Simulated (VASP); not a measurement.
# AlN (Cc) in VASP: further runs, part 2 of 2

VASP 6.6.1. Earlier steps stand in the parts before.

## (4) Relaxation of the atoms, PBE (engineering shear strain xz -0.1500, normal strain along z +0.0000)

INCAR reads:

```
SYSTEM = AlN
PREC     = Accurate       ! precision mode
ENCUT    = 520            ! plane-wave cutoff, eV
EDIFF    = 1E-7           ! SCF threshold, eV
ISMEAR   = 0              ! smearing method
SIGMA    = 0.05           ! smearing width, eV
LREAL    = .FALSE.        ! projectors in reciprocal space
LASPH    = .TRUE.         ! aspherical terms in the spheres
NELM     = 80             ! most SCF steps
ALGO     = Normal         ! electronic algorithm
ISIF     = 2              ! what is computed and relaxed
LWAVE    = .FALSE.        ! write WAVECAR
LCHARG   = .FALSE.        ! write CHGCAR
GGA      = PE             ! functional
IBRION   = 2              ! ionic algorithm
NSW      = 50             ! ionic steps
EDIFFG   = -0.01          ! ionic threshold
```

KPOINTS reads:

```
regular mesh
0
G
  9 9 6
  0 0 0
```

POSCAR reads:

```
AlN
1.0
    3.1298889828      0.0000000000     -0.2347416737
   -1.5649444914      2.7105633702      0.1173708369
   -0.3762717222      0.0000000000      5.0169562961
Al N
2 2
Direct
    0.3333333333      0.6666666667      0.0017290859
    0.6666666667      0.3333333333      0.5017290859
    0.3333333333      0.6666666667      0.3832709141
    0.6666666667      0.3333333333      0.8832709141
```

Potentials or basis: VASP PAW PBE potentials, release 64 (Al, N).

On the command line:

```console
$ cat potpaw_PBE.64/Al/POTCAR potpaw_PBE.64/N/POTCAR > POTCAR
$ mpirun -np 1 vasp_std > vasp.out
```

OUTCAR:

```text
SYSTEM = AlN
   PREC = Accurate
   ENCUT = 520
   EDIFF = 1E-7
   ISMEAR = 0
   LREAL = .FALSE.
   LASPH = .TRUE.
   NELM = 80
   ISIF = 2
   GGA = PE
   IBRION = 2
   NSW = 50
   EDIFFG = -0.01

 ion  position               nearest neighbor table
   1  0.333  0.667  0.002-   4 1.83   4 1.90   3 1.92   4 1.98   2 2.90   2 2.90   2 3.10   2 3.10
                             2 3.28   2 3.28
   2  0.667  0.333  0.502-   3 1.83   3 1.90   4 1.92   3 1.98   1 2.90   1 2.90   1 3.10   1 3.10
                             1 3.28   1 3.28
   3  0.333  0.667  0.383-   2 1.83   2 1.90   1 1.92   2 1.98
   4  0.667  0.333  0.883-   1 1.83   1 1.90   2 1.92   1 1.98

  LATTYP: Found a base centered monoclinic cell.
 ALAT       =     3.1386794513
 B/A-ratio  =     1.7271998700
 C/A-ratio  =     1.6029182900
[... 514 lines left out ...]
      3       0.1447      2.00000
      4       5.1667      2.00000
      5       5.2636      2.00000
      6       5.5542      2.00000
      7       5.8600      2.00000
      8       6.4493      2.00000
      9       9.8938      0.00000
     10      12.5030      0.00000
     11      15.9725      0.00000
     12      16.8842      0.00000
[... 331 lines left out ...]
 k-point    24 :       0.0000    0.4444    0.0000
  band No.  band energies     occupation
      1      -7.2282      2.00000
      2      -6.3917      2.00000
      3       0.8216      2.00000
      4       1.9857      2.00000
      5       2.5866      2.00000
      6       4.1271      2.00000
      7       4.2610      2.00000
      8       5.5008      2.00000
      9      11.8292      0.00000
     10      11.9081      0.00000
     11      13.2586      0.00000
     12      15.9204      0.00000

 [... further k-points ...]

------------------------ aborting loop because EDIFF is reached ----------------------------------------

  FORCE on cell =-STRESS in cart. coord.  units (eV):
  Direction    XX          YY          ZZ          XY          YZ          ZX
  --------------------------------------------------------------------------------------
  -------------------------------------------------------------------------------------
  Total       -0.9369162      0.2123444      0.9151452      0.0000000      0.0000000      4.3052931
  in kB      -35.4676427      8.0384499     34.6434836      0.0000000      0.0000000    162.9799915
  external PRESSURE =       2.4047636 kB  Pullay stress =       0.0000000 kB
[... 19 lines left out ...]
  FREE ENERGIE OF THE ION-ELECTRON SYSTEM (eV)
  ---------------------------------------------------
  free  energy   TOTEN  =       -29.4504416327 eV

  energy  without entropy=      -29.4504416327  energy(sigma->0) =      -29.45044163

 reached required accuracy - stopping structural energy minimisation
```

CONTCAR:

```text
AlN
   1.00000000000000
     3.1298889827999998    0.0000000000000000   -0.2347416737000000
    -1.5649444913999999    2.7105633702000000    0.1173708369000000
    -0.3762717222000000    0.0000000000000000    5.0169562961000000
  Al              N
     2     2
Direct
     0.3413191679792800    0.6661780116769107    0.0031576088690510
     0.6751411564023783    0.3338219883230894    0.5031576088690509
     0.3280332710838833    0.6725268666494336    0.3818423911309540
     0.6555064045344583    0.3274731333505662    0.8818423911309542

  0.00000000E+00  0.00000000E+00  0.00000000E+00
  0.00000000E+00  0.00000000E+00  0.00000000E+00
  0.00000000E+00  0.00000000E+00  0.00000000E+00
  0.00000000E+00  0.00000000E+00  0.00000000E+00
```

Wall time 92 s (1 thread of Intel Xeon 6975P-C (Granite Rapids), shared host); peak memory 0.2 GiB.

What came out:

| Item | Value |
| --- | --- |
| Free energy | -29.4504 eV |
| Energy gained by relaxing | 10.8 meV/atom |
| Ionic steps | 9 |
| Pressure after relaxing | 0.2 GPa |
| Largest force after relaxing | 0.009 eV/Å |
| Band gap on the k mesh | 3.44 eV |

Forces in eV/Å, atoms in the order of the input:
```
Al   0.003  0.001 -0.009
Al   0.003 -0.001 -0.009
N   -0.003 -0.001  0.009
N   -0.003  0.001  0.009
```

Stress tensor (GPa, compression positive):
```
-3.55  0.00 16.30
 0.00  0.80  0.00
16.30  0.00  3.46
```

Step by step:
```
step  energy change (eV)  largest force (eV/Å)  pressure (GPa)
   1              0.0000                0.8493            1.43
   2             -0.0313                0.4182            0.04
   3             -0.0420                0.1249            0.33
   4             -0.0428                0.0379            0.23
   5             -0.0428                0.0311            0.23
   6             -0.0429                0.0252            0.23
   7             -0.0431                0.0141            0.23
   8             -0.0431                0.0149            0.23
   9             -0.0431                0.0091            0.24
```

Final structure:
```
CELL_PARAMETERS angstrom
3.12989 0.00000 -0.23474
-1.56494 2.71056 0.11737
-0.37627 0.00000 5.01696
ATOMIC_POSITIONS crystal
Al 0.34132 0.66618 0.00316
Al 0.67514 0.33382 0.50316
N 0.32803 0.67253 0.38184
N 0.65551 0.32747 0.88184
```

Caveat: the cell differs from its parent crystal (engineering shear strain xz -0.1500, normal strain along z +0.0000).

## (5) Summary

| cell | gap on the mesh (eV) | pressure (GPa) | largest force (eV/Å) |
| --- | --- | --- | --- |
| atoms relaxed from a = 3.139, b = 3.132, c = 4.931 Å, angles 85.7, 98.7, 120.1°, 4 atoms | 3.49 | 4.2 | 0.01 |
| atoms relaxed from a = 3.165, b = 3.139, c = 5.073 Å, angles 81.5, 107.1, 120.3°, 4 atoms | 2.42 | 1.8 | 0.01 |
| atoms relaxed from a = 3.139, b = 3.132, c = 5.031 Å, angles 85.7, 98.6, 120.1°, 4 atoms | 3.44 | 0.2 | 0.01 |

Alike in all rows: task relaxation of the atoms; level PBE; potentials or basis VASP PAW PBE potentials, release 64 (Al, N); no spin polarisation; k mesh 9 × 9 × 6; cutoff (eV) 520; smearing gaussian 0.05 eV.

Total energies depend on the potentials used, so only differences within one code and one set of settings carry meaning.
